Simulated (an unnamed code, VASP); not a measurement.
## Two plane-wave programs on Pt

The input INCAR:

```
SYSTEM = Pt
PREC = Accurate
ENCUT = 520
EDIFF = 1E-6
ISMEAR = -1
SIGMA = 0.1
LREAL = .FALSE.
LASPH = .TRUE.
NELM = 80
ALGO = Normal
ISIF = 2
LWAVE = .FALSE.
LCHARG = .TRUE.
LELF = .TRUE.
LVHAR = .TRUE.
NBANDS = 11
```

Contents of KPOINTS:

```
regular mesh
0
G
  23 23 23
  0 0 0
```

The input POSCAR:

```
Pt
1.0
    0.0000000000      1.9980352868      1.9980352868
    1.9980352868      0.0000000000      1.9980352868
    1.9980352868      1.9980352868      0.0000000000
Pt
1
Direct
    0.0000000000      0.0000000000      0.0000000000
```

Input for the unnamed code:

```yaml
crystal:
  lattice:
    - [0.0, 1.9980352868, 1.9980352868]
    - [1.9980352868, 0.0, 1.9980352868]
    - [1.9980352868, 1.9980352868, 0.0]
  atoms:
    - { symbol: Pt, position: [0.0, 0.0, 0.0] }
hamiltonian:
  xc: lda
  pseudopotentials:
    kind: paw
    paw:
      Pt: "pseudopotentials/Pt.paw"
basis:
  ecutwfc: 420
  fft_grid_basis: typed
kpoints:
  mp_grid: { grid: [23, 23, 23], shift: [0, 0, 0] }
magnetization:
  spin_polarized: false
scf:
  occupations: { method: fermi_dirac, width: 0.1 }
output:
  stress: true
```

Alike in both runs: task single point; functional LDA; k mesh 23 × 23 × 23; occupations fermi-dirac, width 0.1 eV; no spin polarisation.

```csv
,VASP,unnamed code
version,VASP 6.6.1,unnamed code
potentials or method,"VASP PAW LDA potentials, release 64 (Pt), cutoff 520 eV","plane waves (420 eV) with PAW, scalar-relativistic"
valence electrons in the cell,10,18
```

|  | VASP | unnamed code | unnamed code less VASP |
| --- | --- | --- | --- |
| pressure (GPa) | -18.5 | -19.0 | -0.55 |

LDA's correlation is that of Perdew and Zunger in VASP and of Perdew and Wang (1992) in the unnamed code. VASP's potentials hold 10 valence electrons a cell and the unnamed code's 18, so a difference there can come from the potentials and not from the codes.

Spin-orbit coupling is off throughout.
